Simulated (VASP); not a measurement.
# CeC in VASP: a series of runs, part 2 of 2

VASP 6.6.1. The steps go on from the part before.

### 3 Single point, PBEsol (volume scaled by 1.020)

Input file INCAR:

```
SYSTEM = CeC
PREC = Accurate ; ENCUT = 520
EDIFF = 1E-7 ; ISMEAR = 0
SIGMA = 0.05 ; LREAL = .False.
LASPH = .True. ; NELM = 100
ALGO = Normal ; ISIF = 2
LWAVE = .False. ; LCHARG = .False.
GGA = PS ; NBANDS = 15
```

Input file KPOINTS:

```
Automatic mesh
0
Gamma
  10 10 10
  0 0 0
```

Input file POSCAR:

```
CeC
1.0
    0.0000000000      2.7293151305      2.7293151305
    2.7293151305      0.0000000000      2.7293151305
    2.7293151305      2.7293151305      0.0000000000
Ce C
1 1
Direct
    0.0000000000      0.0000000000      0.0000000000
    0.2500000000      0.2500000000      0.2500000000
```

Potentials or basis: VASP PAW PBE potentials, release 64 (Ce, C).

Started as:

```bash
cat potpaw_PBE.64/Ce/POTCAR potpaw_PBE.64/C/POTCAR > POTCAR
mpirun -np 1 vasp_std > vasp.out
```

OUTCAR:

```text
SYSTEM = CeC
   PREC = Accurate
   ENCUT = 520
   EDIFF = 1E-7
   ISMEAR = 0
   LREAL = .False.
   LASPH = .True.
   NELM = 100
   ISIF = 2
   GGA = PS

 ion  position               nearest neighbor table
   1  0.000  0.000  0.000-   2 2.36   2 2.36   2 2.36   2 2.36
   2  0.250  0.250  0.250-   1 2.36   1 2.36   1 2.36   1 2.36

  LATTYP: Found a face centered cubic cell.
 ALAT       =     5.4586302610

  Lattice vectors:

 A1 = (   0.0000000000,   2.7293151305,   2.7293151305)
 A2 = (   2.7293151305,   0.0000000000,   2.7293151305)
 A3 = (   2.7293151305,   2.7293151305,   0.0000000000)

Analysis of symmetry for initial positions (statically):
=====================================================================
 Subroutine PRICEL returns:
 Original cell was already a primitive cell.

 Routine SETGRP: Setting up the symmetry group for a
 face centered cubic supercell.

 Subroutine GETGRP returns: Found 24 space group operations
 (whereof 24 operations were pure point group operations)
 out of a pool of 48 trial point group operations.

The static configuration has the point symmetry T_d .

Analysis of symmetry for dynamics (positions and initial velocities):
=====================================================================
 Subroutine PRICEL returns:
 Original cell was already a primitive cell.

 Routine SETGRP: Setting up the symmetry group for a
 face centered cubic supercell.

 Subroutine GETGRP returns: Found 24 space group operations
 (whereof 24 operations were pure point group operations)
 out of a pool of 48 trial point group operations.

The dynamic configuration has the point symmetry T_d .

 Subroutine INISYM returns: Found 24 space group operations
 (whereof 24 operations are pure point group operations),
 and found     1 'primitive' translations

----------------------------------------------------------------------------------------

                                     Primitive cell

  volume of cell :      40.6622

[... 113 lines left out ...]
   GGA     = PS    functional components
   LHFCALC =     F    Hartree Fock is set to
   AEXX    =    0.0000 exact exchange contribution
   IVDW    =     0    specifies the selected vdW correction
   LEPSILON=     F    determine dielectric tensor
   LRPA    =     F    only Hartree local field effects (RPA)
 non-spin polarized calculation
 Gauss-broadening in eV      SIGMA  =   0.05
  energy-cutoff  :      520.00
  volume of cell :       40.66
 maximum number of plane-waves:      1109
 NGX is ok and might be reduce to    30
   NGX = 15   NGY = 15   NGZ = 15

 number of electron      16.0000001 magnetization

 Free energy of the ion-electron system (eV)
  ---------------------------------------------------
  ext. energy  EPLUGINS =         0.00000000
  ---------------------------------------------------
  free energy    TOTEN  =       -15.84439298 eV

  energy without entropy =      -15.84433771  energy(sigma->0) =      -15.84436535

 E-fermi :   5.8677     XC(G=0): -10.4211

 val. band max:        5.8044408319   @ k =   0.5000   0.5000   0.0000
 cond. band min:       5.8948009110   @ k =   0.0000   0.0000   0.0000
 fundamental gap:      0.0903600791
 Fermi energy:         5.8676582959

 k-point     1 :       0.0000    0.0000    0.0000
  band No.  band energies     occupation
      1     -28.0390      2.00000
      2     -10.3404      2.00000
      3     -10.3404      2.00000
      4     -10.3404      2.00000
      5      -2.8573      2.00000
      6       3.7873      2.00000
      7       3.7873      2.00000
      8       3.7873      2.00000
      9       5.8948      0.44266
     10       6.6855      0.00000
     11       6.6855      0.00000
     12       6.6855      0.00000
     13       6.8641      0.00000
     14       6.8641      0.00000
[... 401 lines left out ...]
      2     -11.4348      2.00000
      3     -10.7271      2.00000
      4     -10.6831      2.00000
      5      -1.5633      2.00000
      6       3.1188      2.00000
      7       5.2750      2.00000
      8       5.2997      2.00000
      9       6.4803      0.00000
     10       6.6055      0.00000
     11       6.6343      0.00000
     12       6.6926      0.00000
     13       6.7017      0.00000
     14       7.2290      0.00000
     15       7.3545      0.00000

 [... further k-points ...]
[... 5 lines left out ...]
  --------------------------------------------------------------------------------------
  -------------------------------------------------------------------------------------
  Total       -0.4700231     -0.4700231     -0.4700231      0.0000000      0.0000000      0.0000000
  in kB      -18.5199030    -18.5199030    -18.5199030      0.0000000      0.0000000      0.0000000
  external PRESSURE =     -18.5199030 kB  Pullay stress =       0.0000000 kB

 VOLUME and BASIS-vectors are now :
 -----------------------------------------------------------------------------
  energy-cutoff  :      520.00
  volume of cell :       40.66
      direct lattice vectors                 reciprocal lattice vectors
     0.000000000  2.729315130  2.729315130    -0.183196141  0.183196141  0.183196141
     2.729315130  0.000000000  2.729315130     0.183196141 -0.183196141  0.183196141
     2.729315130  2.729315130  0.000000000     0.183196141  0.183196141 -0.183196141

 POSITION                                       TOTAL-FORCE (eV/Angst)
 -----------------------------------------------------------------------------------
      0.00000      0.00000      0.00000        -0.000000     -0.000000     -0.000000
      1.36466      1.36466      1.36466         0.000000      0.000000      0.000000
 -----------------------------------------------------------------------------------
    total drift:                               -0.000000     -0.000000      0.000000

  FREE ENERGIE OF THE ION-ELECTRON SYSTEM (eV)
  ---------------------------------------------------
  free  energy   TOTEN  =       -15.8443929813 eV

  energy  without entropy=      -15.8443377128  energy(sigma->0) =      -15.84436535
```

OSZICAR:

```text
N       E                     dE             d eps       ncg     rms          rms(c)
DAV:   1     0.121484861804E+03    0.12148E+03   -0.68703E+03  1434   0.131E+03
DAV:   2    -0.231942504149E+01   -0.12380E+03   -0.10531E+03  1750   0.197E+02
DAV:   3    -0.197159517579E+02   -0.17397E+02   -0.16660E+02  1976   0.974E+01
[... 15 lines left out ...]
DAV:  19    -0.158443952683E+02    0.25906E-04   -0.16764E-04  2241   0.114E-01    0.383E-02
DAV:  20    -0.158443944030E+02    0.86528E-06   -0.85693E-06  2277   0.367E-02    0.144E-02
DAV:  21    -0.158443932219E+02    0.11812E-05   -0.44257E-06  2301   0.150E-02    0.202E-03
DAV:  22    -0.158443930151E+02    0.20678E-06   -0.44259E-07  2139   0.791E-03    0.150E-03
DAV:  23    -0.158443929813E+02    0.33772E-07   -0.40950E-08   797   0.273E-03
   1 F= -.15844393E+02 E0= -.15844365E+02  d E =-.552685E-04
```

stdout:

```text
POSCAR found type information on POSCAR CeC
 POSCAR found :  2 types and       2 ions
 scaLAPACK will be used
 -----------------------------------------------------------------------------
|                                                                             |
|                                                                             |
|     You enforced a specific xc type in the INCAR file but a different       |
|     I HOPE YOU KNOW WHAT YOU ARE DOING!                                     |
|                                                                             |
 -----------------------------------------------------------------------------

 LDA part: xc-table for (Slater+PW92), standard interpolation
 POSCAR, INCAR and KPOINTS ok, starting setup
 FFT: planning ... GRIDC
 FFT: planning ... GRID_SOFT
 FFT: planning ... GRID
 WAVECAR not read
 entering main loop
```

Run time: 28 s. Hardware: 1 thread of Intel Xeon 6975P-C (Granite Rapids), shared host; peak memory 0.2 GiB.

Results:

```yaml
Free_energy: -15.8444 eV
Pressure: -1.9 GPa
Band_gap_on_the_k_mesh: 0.09 eV, indirect (least direct gap 0.76 eV)
```

Caveat: the PAW data sets were made with another functional, which shifts forces and pressure a little; spin-orbit coupling is left out, which moves the levels of the heavy elements; without U or exact exchange the f levels are misplaced, which can close gaps and shift moments and volumes.

### 4 Single point, PBEsol (volume scaled by 1.040)

Input file INCAR:

```
ALGO = Normal
EDIFF = 1E-6
ENCUT = 520
GGA = PS
ISIF = 2
ISMEAR = 0
LASPH = T
LCHARG = T
LELF = T
LREAL = F
LVHAR = T
LWAVE = F
NBANDS = 15
NELM = 100
PREC = Accurate
SIGMA = 0.05
```

Input file KPOINTS:

```
k-points
0
Gamma
  10 10 10
```

Input file POSCAR:

```
CeC
1.0
    0.0000000000      2.7470384526      2.7470384526
    2.7470384526      0.0000000000      2.7470384526
    2.7470384526      2.7470384526      0.0000000000
Ce C
1 1
Direct
    0.0000000000      0.0000000000      0.0000000000
    0.2500000000      0.2500000000      0.2500000000
```

Potentials or basis: VASP PAW PBE potentials, release 64 (Ce, C).

Started as:

```bash
cat potpaw_PBE.64/Ce/POTCAR potpaw_PBE.64/C/POTCAR > POTCAR
mpirun -np 1 vasp_std > vasp.out
```

OUTCAR:

```text
EDIFF = 1E-6
   ENCUT = 520
   GGA = PS
   ISIF = 2
   ISMEAR = 0
   LASPH = T
   LREAL = F
   NELM = 100
   PREC = Accurate

 ion  position               nearest neighbor table
   1  0.000  0.000  0.000-   2 2.38   2 2.38   2 2.38   2 2.38
   2  0.250  0.250  0.250-   1 2.38   1 2.38   1 2.38   1 2.38

  LATTYP: Found a face centered cubic cell.
 ALAT       =     5.4940769052

  Lattice vectors:

 A1 = (   0.0000000000,   2.7470384526,   2.7470384526)
 A2 = (   2.7470384526,   0.0000000000,   2.7470384526)
 A3 = (   2.7470384526,   2.7470384526,   0.0000000000)

Analysis of symmetry for initial positions (statically):
=====================================================================
 Subroutine PRICEL returns:
 Original cell was already a primitive cell.

 Routine SETGRP: Setting up the symmetry group for a
 face centered cubic supercell.

 Subroutine GETGRP returns: Found 24 space group operations
 (whereof 24 operations were pure point group operations)
 out of a pool of 48 trial point group operations.

The static configuration has the point symmetry T_d .

Analysis of symmetry for dynamics (positions and initial velocities):
=====================================================================
 Subroutine PRICEL returns:
 Original cell was already a primitive cell.

 Routine SETGRP: Setting up the symmetry group for a
 face centered cubic supercell.

 Subroutine GETGRP returns: Found 24 space group operations
 (whereof 24 operations were pure point group operations)
 out of a pool of 48 trial point group operations.

The dynamic configuration has the point symmetry T_d .

 Subroutine INISYM returns: Found 24 space group operations
 (whereof 24 operations are pure point group operations),
 and found     1 'primitive' translations

----------------------------------------------------------------------------------------

                                     Primitive cell

  volume of cell :      41.4595

  direct lattice vectors                    reciprocal lattice vectors
     0.000000000  2.747038453  2.747038453    -0.182014198  0.182014198  0.182014198
[... 120 lines left out ...]
  volume of cell :       41.46
 maximum number of plane-waves:      1139
 NGX is ok and might be reduce to    30
   NGX = 15   NGY = 15   NGZ = 15

 number of electron      16.0000002 magnetization

 Free energy of the ion-electron system (eV)
  ---------------------------------------------------
  ext. energy  EPLUGINS =         0.00000000
  ---------------------------------------------------
  free energy    TOTEN  =       -15.83172030 eV

  energy without entropy =      -15.83167421  energy(sigma->0) =      -15.83169726

 E-fermi :   5.6905     XC(G=0): -10.3318

 val. band max:        5.6234319721   @ k =   0.5000   0.5000   0.0000
 cond. band min:       5.7238427635   @ k =   0.0000   0.0000   0.0000
 fundamental gap:      0.1004107914
 Fermi energy:         5.6905429360

 k-point     1 :       0.0000    0.0000    0.0000
  band No.  band energies     occupation
      1     -28.2322      2.00000
      2     -10.5527      2.00000
      3     -10.5527      2.00000
      4     -10.5527      2.00000
      5      -3.0047      2.00000
      6       3.6786      2.00000
      7       3.6786      2.00000
      8       3.6786      2.00000
      9       5.7238      0.34626
     10       6.4871      0.00000
     11       6.4871      0.00000
     12       6.4871      0.00000
     13       6.6541      0.00000
     14       6.6541      0.00000
[... 401 lines left out ...]
      2     -11.5814      2.00000
      3     -10.9153      2.00000
      4     -10.8741      2.00000
      5      -1.7493      2.00000
      6       3.0090      2.00000
      7       5.1157      2.00000
      8       5.1385      2.00000
      9       6.2894      0.00000
     10       6.4070      0.00000
     11       6.4390      0.00000
     12       6.4904      0.00000
     13       6.4985      0.00000
     14       7.0147      0.00000
     15       7.1354      0.00000

 [... further k-points ...]

------------------------ aborting loop because EDIFF is reached ----------------------------------------

  FORCE on cell =-STRESS in cart. coord.  units (eV):
  Direction    XX          YY          ZZ          XY          YZ          ZX
  --------------------------------------------------------------------------------------
  -------------------------------------------------------------------------------------
  Total       -0.8978498     -0.8978498     -0.8978498      0.0000000      0.0000000      0.0000000
  in kB      -34.6968501    -34.6968501    -34.6968501      0.0000000      0.0000000      0.0000000
  external PRESSURE =     -34.6968501 kB  Pullay stress =       0.0000000 kB

 VOLUME and BASIS-vectors are now :
 -----------------------------------------------------------------------------
  energy-cutoff  :      520.00
  volume of cell :       41.46
      direct lattice vectors                 reciprocal lattice vectors
     0.000000000  2.747038453  2.747038453    -0.182014198  0.182014198  0.182014198
     2.747038453  0.000000000  2.747038453     0.182014198 -0.182014198  0.182014198
     2.747038453  2.747038453  0.000000000     0.182014198  0.182014198 -0.182014198

 POSITION                                       TOTAL-FORCE (eV/Angst)
 -----------------------------------------------------------------------------------
      0.00000      0.00000      0.00000        -0.000000     -0.000000     -0.000000
      1.37352      1.37352      1.37352         0.000000      0.000000      0.000000
 -----------------------------------------------------------------------------------
    total drift:                               -0.000000     -0.000000     -0.000000

  FREE ENERGIE OF THE ION-ELECTRON SYSTEM (eV)
  ---------------------------------------------------
  free  energy   TOTEN  =       -15.8317203040 eV

  energy  without entropy=      -15.8316742091  energy(sigma->0) =      -15.83169726
```

stdout:

```text
POSCAR found type information on POSCAR CeC
 POSCAR found :  2 types and       2 ions
 scaLAPACK will be used
 -----------------------------------------------------------------------------
|                                                                             |
|                                                                             |
|     You enforced a specific xc type in the INCAR file but a different       |
|     I HOPE YOU KNOW WHAT YOU ARE DOING!                                     |
|                                                                             |
 -----------------------------------------------------------------------------

 LDA part: xc-table for (Slater+PW92), standard interpolation
 POSCAR, INCAR and KPOINTS ok, starting setup
 FFT: planning ... GRIDC
 FFT: planning ... GRID_SOFT
 FFT: planning ... GRID
 WAVECAR not read
 entering main loop
```

It took 26 s on 1 thread of Intel Xeon 6975P-C (Granite Rapids), shared host; peak memory 0.2 GiB.

What came out:

```yaml
Free_energy: -15.8317 eV
Pressure: -3.5 GPa
Band_gap_on_the_k_mesh: 0.10 eV, indirect (least direct gap 0.74 eV)
```

Levels at points of the mesh, in eV from the valence-band top:
```tsv
k point	band 6	band 7	band 8	band 9	band 10	band 11
(0.00, 0.00, 0.00)	-1.94	-1.94	-1.94	0.10	0.86	0.86
(0.50, 0.00, 0.00)	-1.33	-1.33	-0.46	0.54	0.79	0.82
(0.50, 0.50, 0.00)	-2.84	0.00	0.00	0.74	0.75	0.82
```

Caveat: the PAW data sets were made with another functional, which shifts forces and pressure a little; spin-orbit coupling is left out, which moves the levels of the heavy elements; without U or exact exchange the f levels are misplaced, which can close gaps and shift moments and volumes.

### 5 Single point, PBEsol

Input file INCAR:

```
  PREC = Accurate
  ENCUT = 520
  EDIFF = 1E-7
  ISMEAR = 0
  SIGMA = 0.05
  LREAL = False
  LASPH = True
  NELM = 80
  ALGO = Normal
  ISIF = 2
  LWAVE = False
  LCHARG = False
  GGA = PS
  NBANDS = 15
```

Input file KPOINTS:

```
regular mesh
0
Gamma
  10 10 10
```

Input file POSCAR:

```
CeC
1.0
   -0.0135567930      2.7113585900      2.7113585900
    2.6978017971      0.0000000000      2.6978017971
    2.7113585900      2.7113585900     -0.0135567930
Ce C
1 1
Direct
    0.0000000000      0.0000000000      0.0000000000
    0.2500000000      0.2500000000      0.2500000000
```

Started as:

```bash
cat potpaw_PBE.64/Ce/POTCAR potpaw_PBE.64/C/POTCAR > POTCAR
mpirun -np 1 vasp_std > vasp.out
```

Run time: 79 s. Hardware: 1 thread of Intel Xeon 6975P-C (Granite Rapids), shared host; peak memory 0.27 GiB.

The run converged. Its results:

| Item | Value |
| --- | --- |
| Free energy | -15.8479 eV |
| Pressure | 0.0 GPa |
| Largest force | 0.047 eV/Å |
| Band gap on the k mesh | 0.08 eV, indirect (least direct gap 0.77 eV) |

Forces in eV/Å, atoms in the order of the input:
```
Ce   0.000 -0.047  0.000
C    0.000  0.047  0.000
```

Stress tensor (GPa, compression positive):
```
-0.05  0.00  0.43
 0.00 -0.05  0.00
 0.43  0.00 -0.05
```

Levels at points of the mesh, in eV from the valence-band top:
```
           k point  band 5  band 6  band 7  band 8  band 9  band 10  band 11  band 12
(0.00, 0.00, 0.00)   -8.70   -2.12   -2.10   -2.07    0.08     0.89     0.90     0.90
(0.50, 0.00, 0.00)   -7.67   -1.47   -1.42   -0.43    0.55     0.81     0.85     0.86
(0.00, 0.50, 0.00)   -7.67   -1.47   -1.42   -0.36    0.55     0.82     0.84     0.85
(0.50, 0.50, 0.00)   -7.26   -3.01    0.00    0.00    0.77     0.78     0.84     0.93
(0.50, 0.00, 0.50)   -7.26   -3.01    0.00    0.00    0.77     0.78     0.84     0.93
```

Caveat: the PAW data sets were made with another functional, which shifts forces and pressure a little; spin-orbit coupling is left out, which moves the levels of the heavy elements; without U or exact exchange the f levels are misplaced, which can close gaps and shift moments and volumes.

### 6 The runs side by side

| cell | gap on the mesh (eV) | pressure (GPa) |
| --- | --- | --- |
| a = 3.834 Å, angles 60.0°, 2 atoms | 0.08 | -0.1 |
| a = 3.860 Å, angles 60.0°, 2 atoms | 0.09 | -1.9 |
| a = 3.885 Å, angles 60.0°, 2 atoms | 0.10 | -3.5 |
| a = 3.834, b = 3.815 Å, angles 60.2, 60.3, 60.2°, 2 atoms | 0.08 | 0.0 |

Alike in all rows: task single point; level PBEsol; potentials or basis VASP PAW PBE potentials, release 64 (Ce, C); no spin polarisation; k mesh 10 × 10 × 10; cutoff (eV) 520; smearing gaussian 0.05 eV.

Caveats: the PAW data sets were made with another functional, which shifts forces and pressure a little; spin-orbit coupling is left out, which moves the levels of the heavy elements; without U or exact exchange the f levels are misplaced, which can close gaps and shift moments and volumes.

Total energies depend on the potentials used, so only differences within one code and one set of settings carry meaning.
